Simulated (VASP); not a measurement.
# TaN (P-6m2) in VASP: a series of runs

The runs below take TaN through single point, relaxation of cell and atoms, with PBEsol.

Everything below comes from runs of VASP 6.6.1. Logs are shortened: lines on timing, memory, paths and dates and some standing lists are left out, and cuts for length are marked.

## Step 1: The cell of the first run

It takes space group P-6m2 (No. 187, hexagonal). Conventional cell: a = 2.924 Å, b = 2.924 Å, c = 2.871 Å, α = 90.00°, β = 90.00°, γ = 120.00°. Within 3.0 Å of Ta (site symmetry -6m2) lie 6 N at 2.22 Å and 8 Ta at 2.87 to 2.92 Å. Within 3.0 Å of N (site symmetry -6m2) lie 6 Ta at 2.22 Å and 8 N at 2.87 to 2.92 Å.

## Step 2: Single point, PBEsol

File INCAR:

```
PREC = Accurate
ENCUT = 600
EDIFF = 1E-6
ISMEAR = -1
SIGMA = 0.05
LREAL = F
LASPH = T
NELM = 120
ALGO = Normal
ISIF = 2
LWAVE = F
LCHARG = F
GGA = PS
NBANDS = 15
GGA_COMPAT = F
```

File KPOINTS:

```
Automatic mesh
0
Gamma
  14 14 12
```

File POSCAR:

```
TaN
1.0
    2.9239641007      0.0000000000      0.0000000000
   -1.4619820503      2.5322271909      0.0000000000
    0.0000000000      0.0000000000      2.8707842583
Ta N
1 1
Direct
    0.0000000000      0.0000000000      0.5000000000
    0.6666666667      0.3333333333      0.0000000000
```

Potentials or basis: VASP PAW PBE potentials, release 64 (Ta_pv, N).

Launch:

```bash
> cat potpaw_PBE.64/Ta_pv/POTCAR potpaw_PBE.64/N/POTCAR > POTCAR
> mpirun -np 1 vasp_std > vasp.out
```

OUTCAR:

```text
PREC = Accurate
   ENCUT = 600
   EDIFF = 1E-6
   ISMEAR = -1
   LREAL = F
   LASPH = T
   NELM = 120
   ISIF = 2
   GGA = PS

 ion  position               nearest neighbor table
   1  0.000  0.000  0.500-   2 2.22   2 2.22   2 2.22   2 2.22   2 2.22   2 2.22
   2  0.667  0.333  0.000-   1 2.22   1 2.22   1 2.22   1 2.22   1 2.22   1 2.22

  LATTYP: Found a hexagonal cell.
 ALAT       =     2.9239641007
 C/A-ratio  =     0.9818124161

  Lattice vectors:

 A1 = (   2.9239641007,   0.0000000000,   0.0000000000)
 A2 = (  -1.4619820503,   2.5322271909,   0.0000000000)
 A3 = (   0.0000000000,   0.0000000000,   2.8707842583)

Analysis of symmetry for initial positions (statically):
=====================================================================
 Subroutine PRICEL returns:
 Original cell was already a primitive cell.

 Routine SETGRP: Setting up the symmetry group for a
 hexagonal supercell.

 Subroutine GETGRP returns: Found 12 space group operations
 (whereof 12 operations were pure point group operations)
 out of a pool of 24 trial point group operations.

The static configuration has the point symmetry D_3h.

Analysis of symmetry for dynamics (positions and initial velocities):
=====================================================================
 Subroutine PRICEL returns:
 Original cell was already a primitive cell.

 Routine SETGRP: Setting up the symmetry group for a
 hexagonal supercell.

 Subroutine GETGRP returns: Found 12 space group operations
 (whereof 12 operations were pure point group operations)
 out of a pool of 24 trial point group operations.

The dynamic configuration has the point symmetry D_3h.

 Subroutine INISYM returns: Found 12 space group operations
 (whereof 12 operations are pure point group operations),
 and found     1 'primitive' translations

----------------------------------------------------------------------------------------

                                     Primitive cell

  volume of cell :      21.2557

  direct lattice vectors                    reciprocal lattice vectors
     2.923964101  0.000000000  0.000000000     0.342001463  0.197454637  0.000000000
    -1.461982050  2.532227191  0.000000000     0.000000000  0.394909273  0.000000000
     0.000000000  0.000000000  2.870784258     0.000000000  0.000000000  0.348336869

  length of vectors
     2.923964101  2.923964101  2.870784258     0.394909273  0.394909273  0.348336869

  position of ions in fractional coordinates (direct lattice)
     0.000000000  0.000000000  0.500000000
     0.666666667  0.333333333  0.000000000

  ion indices of the primitive-cell ions
   primitive index   ion index
                 1           1
                 2           2

----------------------------------------------------------------------------------------

 KPOINTS: Automatic mesh

Automatic generation of k-mesh.
 Grid dimensions read from file:
 generate k-points for:   14   14   12

 Generating k-lattice:

  Cartesian coordinates                     Fractional coordinates (reciprocal lattice)
     0.024428676  0.014103903  0.000000000     0.071428571  0.000000000  0.000000000
     0.000000000  0.028207805  0.000000000     0.000000000  0.071428571  0.000000000
     0.000000000  0.000000000  0.029028072     0.000000000  0.000000000  0.083333333

  Length of vectors
     0.028207805  0.028207805  0.029028072

  Shift w.r.t. Gamma in fractional coordinates (k-lattice)
     0.000000000  0.000000000  0.000000000

 Subroutine IBZKPT returns following result:
 ===========================================

 Found    168 irreducible k-points:

 Following reciprocal coordinates:
            Coordinates               Weight
  0.000000  0.000000  0.000000      1.000000
  0.071429  0.000000  0.000000      6.000000
  0.142857  0.000000  0.000000      6.000000
  0.214286  0.000000  0.000000      6.000000
  0.285714  0.000000  0.000000      6.000000
  0.357143  0.000000  0.000000      6.000000
[... 16 lines left out ...]
  0.285714  0.285714  0.000000      6.000000
  0.357143  0.285714  0.000000      6.000000
 [... further k-points ...]
   k-points           NKPTS =    168   k-points in BZ     NKDIM =    168   number of bands    NBANDS=     15
   number of dos      NEDOS =    301   number of ions     NIONS =      2
   total plane-waves  NPLWV =  13824
   dimension x,y,z NGX =    24 NGY =   24 NGZ =   24
   dimension x,y,z NGXF=    48 NGYF=   48 NGZF=   48
   ions per type =               1   1
   NGX,Y,Z   is equivalent  to a cutoff of  13.65, 13.65, 13.90 a.u.
   NGXF,Y,Z  is equivalent  to a cutoff of  27.29, 27.29, 27.80 a.u.
 SYSTEM =  unknown system
   PREC   = accura    normal or accurate (medium, high low for compatibility)
   ISTART =      0    job   : 0-new  1-cont  2-samecut
   ICHARG =      2    charge: 1-file 2-atom 10-const
   ISPIN  =      1    spin polarized calculation?
   LNONCOLLINEAR =      F non collinear calculations
   LSORBIT =      F    spin-orbit coupling
   LASPH  =      T    aspherical Exc in radial PAW
   ENCUT  =  600.0 eV  44.10 Ry    6.64 a.u.   5.84  5.84  5.73*2*pi/ulx,y,z
   NELM   =    120;   NELMIN=  2; NELMDL= -5     # of ELM steps
   EDIFF  = 0.1E-05   stopping-criterion for ELM
   LREAL  =      F    real-space projection
   EDIFFG = 0.1E-04   stopping-criterion for IOM
   NSW    =      0    number of steps for IOM
   IBRION =     -1    ionic relax: 0-MD 1-quasi-New 2-CG
   NFREE  =      0    steps in history (QN), initial steepest desc. (CG)
   ISIF   =      2    stress and relaxation
   ISYM   =      2    0-nonsym 1-usesym 2-fastsym
   POTIM  = 0.5000    time-step for ionic-motion
   TEBEG  =    0.0;   TEEND  =   0.0 temperature during run
   PSTRESS=    0.0 pullay stress
   NELECT =      16.0000    total number of electrons
   NUPDOWN=      -1.0000    fix difference up-down
   EMIN   =  10.00;   EMAX   =-10.00  energy-range for DOS
   EFERMI =   0.00;   METHOD = LEGACY
   ISMEAR =    -1;   SIGMA  =   0.05  broadening in eV -4-tet -1-fermi 0-gaus
   EFERMI_NEDOS =   21; number of points for ismear=-14 and -15
   IALGO  =     38    algorithm
   IMIX   =      4    mixing-type and parameters
     AMIX     =   0.40;   BMIX     =  1.00
     AMIX_MAG =   1.60;   BMIX_MAG =  1.00
  volume/ion in A,a.u.               =      10.63        71.72
  Fermi-wavevector in a.u.,A,eV,Ry     =   1.489212  2.814202 30.174336  2.217751
  Thomas-Fermi vector in A             =   2.602149
   LORBIT       =      0    0 simple, 1 ext, 2 COOP (PROOUT), +10 PAW based schemes
   GGA     = PS    functional components
   LHFCALC =     F    Hartree Fock is set to
   AEXX    =    0.0000 exact exchange contribution
   IVDW    =     0    specifies the selected vdW correction
   LEPSILON=     F    determine dielectric tensor
   LRPA    =     F    only Hartree local field effects (RPA)
 non-spin polarized calculation
  energy-cutoff  :      600.00
  volume of cell :       21.26
 maximum number of plane-waves:       724
 NGX is ok and might be reduce to    24

 number of electron      16.0000000 magnetization

 Free energy of the ion-electron system (eV)
  ---------------------------------------------------
  ext. energy  EPLUGINS =         0.00000000
  ---------------------------------------------------
  free energy    TOTEN  =       -23.80805718 eV

  energy without entropy =      -23.80756364  energy(sigma->0) =      -23.80781041

 E-fermi :   8.2121     XC(G=0): -13.5810

 val. band max:        8.1836436001   @ k =   0.0000   0.0000   0.4167
 cond. band min:       8.3115617454   @ k =   0.0714   0.0000   0.5000
 fundamental gap:      0.1279181453
 Fermi energy:         8.2121465547

 k-point     1 :       0.0000    0.0000    0.0000
  band No.  band energies     occupation
      1     -26.5029      2.00000
      2     -26.2283      2.00000
      3     -26.2283      2.00000
      4      -9.6045      2.00000
      5       3.6173      2.00000
      6       3.6173      2.00000
      7       3.9448      2.00000
      8       5.3089      2.00000
      9      10.5619      0.00000
     10      11.8968      0.00000
     11      11.8968      0.00000
     12      12.2951      0.00000
     13      12.2951      0.00000
     14      21.3345      0.00000
     15      21.7380      0.00000

 k-point     2 :       0.0714    0.0000    0.0000
  band No.  band energies     occupation
      1     -26.4954      2.00000
      2     -26.2875      2.00000
      3     -26.2409      2.00000
      4      -9.4941      2.00000
      5       3.2821      2.00000
      6       3.7007      2.00000
      7       4.1081      2.00000
      8       5.1500      2.00000
      9      10.9576      0.00000
     10      11.6646      0.00000
     11      11.9120      0.00000
     12      12.2386      0.00000
     13      12.4425      0.00000
     14      21.3241      0.00000
     15      21.7288      0.00000

 k-point     3 :       0.1429    0.0000    0.0000
  band No.  band energies     occupation
      1     -26.4744      2.00000
      2     -26.4499      2.00000
      3     -26.2757      2.00000
      4      -9.1831      2.00000
      5       2.5498      2.00000
      6       3.9299      2.00000
      7       4.4766      2.00000
      8       4.7424      2.00000
      9      11.0632      0.00000
     10      11.9736      0.00000
     11      11.9827      0.00000
     12      12.0840      0.00000
     13      12.7932      0.00000
     14      21.2985      0.00000
     15      21.7109      0.00000

 k-point     4 :       0.2143    0.0000    0.0000
  band No.  band energies     occupation
      1     -26.6771      2.00000
      2     -26.4439      2.00000
      3     -26.3257      2.00000
      4      -8.7265      2.00000
      5       1.7156      2.00000
      6       4.2265      2.00000
      7       4.2467      2.00000
      8       4.9067      2.00000
      9      10.5450      0.00000
     10      11.8700      0.00000
     11      12.1672      0.00000
     12      13.1189      0.00000
     13      13.1611      0.00000
     14      21.3517      0.00000
     15      21.7082      0.00000
[... 307 lines left out ...]
 k-point    22 :       0.3571    0.2143    0.0000
  band No.  band energies     occupation
      1     -27.1759      2.00000
      2     -26.7406      2.00000
      3     -26.3381      2.00000
      4      -6.9760      2.00000
      5       0.3172      2.00000
      6       3.0142      2.00000
      7       3.0311      2.00000
      8       7.1699      2.00000
      9       9.6823      0.00000
     10      10.3837      0.00000
     11      11.8650      0.00000
     12      15.4422      0.00000
     13      19.3775      0.00000
     14      20.8660      0.00000
     15      21.7056      0.00000

 k-point    23 :       0.2857    0.2857    0.0000
  band No.  band energies     occupation
      1     -27.1183      2.00000
      2     -26.8165      2.00000
      3     -26.3364      2.00000
      4      -6.9389      2.00000
      5       0.4563      2.00000
      6       2.7814      2.00000
      7       3.0296      2.00000
      8       7.7750      1.99968
      9       9.4893      0.00000
     10       9.6213      0.00000
     11      11.7809      0.00000
     12      15.6986      0.00000
     13      19.6997      0.00000
     14      21.4370      0.00000
     15      21.7766      0.00000

 k-point    24 :       0.3571    0.2857    0.0000
  band No.  band energies     occupation
      1     -27.0880      2.00000
      2     -26.8886      2.00000
      3     -26.3316      2.00000
      4      -6.8479      2.00000
      5       0.5186      2.00000
      6       2.5527      2.00000
      7       3.0023      2.00000
      8       8.1137      1.75506
      9       9.3337      0.00000
     10       9.9675      0.00000
     11      10.9848      0.00000
     12      15.8696      0.00000
     13      20.6654      0.00000
     14      21.6659      0.00000
     15      21.7266      0.00000

 [... further k-points ...]

------------------------ aborting loop because EDIFF is reached ----------------------------------------

  FORCE on cell =-STRESS in cart. coord.  units (eV):
  Direction    XX          YY          ZZ          XY          YZ          ZX
  --------------------------------------------------------------------------------------
  -------------------------------------------------------------------------------------
  Total        0.0871869      0.0871869      0.1151043      0.0000000     -0.0000000      0.0000000
  in kB        6.5718324      6.5718324      8.6761482      0.0000000     -0.0000000      0.0000000
  external PRESSURE =       7.2732710 kB  Pullay stress =       0.0000000 kB

 VOLUME and BASIS-vectors are now :
 -----------------------------------------------------------------------------
  energy-cutoff  :      600.00
  volume of cell :       21.26
      direct lattice vectors                 reciprocal lattice vectors
     2.923964101  0.000000000  0.000000000     0.342001463  0.197454637  0.000000000
    -1.461982050  2.532227191  0.000000000     0.000000000  0.394909273  0.000000000
     0.000000000  0.000000000  2.870784258     0.000000000  0.000000000  0.348336869

 POSITION                                       TOTAL-FORCE (eV/Angst)
 -----------------------------------------------------------------------------------
      0.00000      0.00000      1.43539        -0.000000      0.000000      0.000000
      1.46198      0.84408      0.00000         0.000000     -0.000000      0.000000
 -----------------------------------------------------------------------------------
    total drift:                               -0.000000      0.000000      0.000000

  FREE ENERGIE OF THE ION-ELECTRON SYSTEM (eV)
  ---------------------------------------------------
  free  energy   TOTEN  =       -23.8080571808 eV

  energy  without entropy=      -23.8075636448  energy(sigma->0) =      -23.80781041
```

Run time: 80 s. Hardware: 1 thread of Intel Xeon 8259CL, shared host; peak memory 0.19 GiB.

What came out:

```
Free energy            : -23.8081 eV
Pressure               : 0.7 GPa
Band gap on the k mesh : zero (bands 8 and 9 overlap by 0.32 eV)
```

Stress tensor (GPa, compression positive):
```
0.66 0.00 0.00
0.00 0.66 0.00
0.00 0.00 0.87
```

Caveat: the PAW data sets were made with another functional, which shifts forces and pressure a little; spin-orbit coupling is left out, which moves the levels of the heavy elements.

## Step 3: Relaxation of cell and atoms, PBEsol

This run uses another cell than the first one, of 10.78 Å³/atom.

File INCAR:

```
ALGO = Normal
EDIFF = 1E-7
EDIFFG = -0.002
ENCUT = 600
GGA = PS
GGA_COMPAT = F
IBRION = 2
ISIF = 3
ISMEAR = -1
LASPH = T
LCHARG = F
LREAL = F
LWAVE = F
NELM = 120
NELMIN = 4
NSW = 100
PREC = Accurate
SIGMA = 0.05
```

File KPOINTS:

```
k-points
0
Gamma
  14 14 12
```

File POSCAR:

```
TaN
1.0
    2.9380000000      0.0000000000      0.0000000000
   -1.4690000000      2.5443826363      0.0000000000
    0.0000000000      0.0000000000      2.8830000000
Ta N
1 1
Direct
    0.0000000000      0.0000000000      0.5000000000
    0.6666666667      0.3333333333      0.0000000000
```

Potentials or basis: VASP PAW PBE potentials, release 64 (Ta_pv, N).

Launch:

```bash
> cat potpaw_PBE.64/Ta_pv/POTCAR potpaw_PBE.64/N/POTCAR > POTCAR
> mpirun -np 1 vasp_std > vasp.out
```

Run time: 4.1 min. Hardware: 1 thread of Intel Xeon 8259CL, shared host; peak memory 0.2 GiB.

The run converged. Its results:

| Quantity | Value |
| --- | --- |
| Free energy | -23.8086 eV |
| Relaxed volume | 10.65 Å³/atom |
| Relaxed cell | a = 2.926 Å, b = 2.926 Å, c = 2.873 Å, α = 90.00°, β = 90.00°, γ = 120.00° |
| Space group after relaxing (to 0.1 Å) | P-6m2 (No. 187) |
| Energy gained by relaxing | 1.7 meV/atom |
| Ionic steps | 8 |
| Pressure after relaxing | 0.0 GPa |
| Band gap on the k mesh | zero (bands 8 and 9 overlap by 0.32 eV) |

The path:
| step | energy change (eV) | largest force (eV/Å) | pressure (GPa) | volume (Å³) |
| --- | --- | --- | --- | --- |
| 1 | 0.0000 | 0.0000 | -4.20 | 21.55 |
| 2 | 0.0180 | 0.0000 | 11.41 | 20.68 |
| 3 | -0.0033 | 0.0000 | -0.05 | 21.30 |
| 4 | -0.0033 | 0.0000 | 0.03 | 21.30 |
| 5 | -0.0034 | 0.0000 | 0.04 | 21.29 |
| 6 | -0.0034 | 0.0000 | 0.04 | 21.30 |
| 7 | -0.0034 | 0.0000 | -0.06 | 21.30 |
| 8 | -0.0034 | 0.0000 | -0.01 | 21.30 |

Final structure:
```yaml
crystal:
  lattice:
    - [2.92571, 0.00000, 0.00000]
    - [-1.46285, 2.53373, 0.00000]
    - [0.00000, 0.00000, 2.87304]
  atoms:
    - { symbol: Ta, position: [0.00000, 0.00000, 0.50000] }
    - { symbol: N, position: [0.66667, 0.33333, 0.00000] }
```

Levels at points of the mesh, in eV from the Fermi level:
```
           k point  band 4  band 5  band 6  band 7  band 8  band 9  band 10  band 11  band 12
(0.00, 0.00, 0.00)  -17.80   -4.58   -4.58   -4.26   -2.90    2.34     3.67     3.67     4.07
(0.50, 0.00, 0.00)  -15.43   -8.35   -5.24   -3.53   -3.16    3.05     4.15     5.30     5.42
(0.00, 0.00, 0.50)  -15.04   -9.43   -3.76   -3.76   -0.08   -0.08     2.49     3.37     3.37
(0.50, 0.00, 0.50)  -15.77   -7.39   -6.22   -5.73   -0.30    4.27     5.48     6.20     7.23
```

Caveat: the PAW data sets were made with another functional, which shifts forces and pressure a little; spin-orbit coupling is left out, which moves the levels of the heavy elements.

The gap in the log of VASP goes by the Fermi energy; the results here count the filled bands.